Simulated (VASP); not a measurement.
CdTe: single point with PBE

CdTe:

```xyz
2
Lattice="0.0000 3.2419 3.2419 3.2419 0.0000 3.2419 3.2419 3.2419 0.0000" Properties=species:S:1:pos:R:3 pbc="T T T"
Cd    0.0000    0.0000    0.0000
Te    1.6210    1.6210    1.6210
```

| Quantity | Value |
| --- | --- |
| Program | VASP 6.6.1 |
| Task | single point |
| Functional | PBE |
| Potentials or basis | VASP PAW PBE potentials, release 64 (Cd, Te) |
| Cutoff | 500 eV |
| k mesh | 10 × 10 × 10 |
| Occupations | gaussian, width 0.02 eV |
| Spin | no spin polarisation |

```yaml
Pressure: 2.6 GPa
Band_gap_on_the_k_mesh: 0.77 eV
```

Levels at points of the mesh, in eV from the valence-band top:
```csv
k point,band 6,band 7,band 8,band 9,band 10,band 11,band 12,band 13
"(0.00, 0.00, 0.00)",-8.02,0.00,0.00,0.00,0.77,4.60,4.60,4.60
"(0.50, 0.00, 0.00)",-7.67,-4.42,-0.77,-0.77,1.82,5.19,5.19,7.08
"(0.50, 0.50, 0.00)",-7.53,-4.30,-1.86,-1.86,2.61,2.67,8.83,9.13
```

It took 24 s on 1 thread of Intel(R) Xeon(R) Processor (Emerald Rapids) (shared host), peak memory 0.23 GiB.

Caveat: semilocal functionals underestimate gaps, and a narrow one can read as zero; spin-orbit coupling is left out, which moves the levels of the heavy elements.
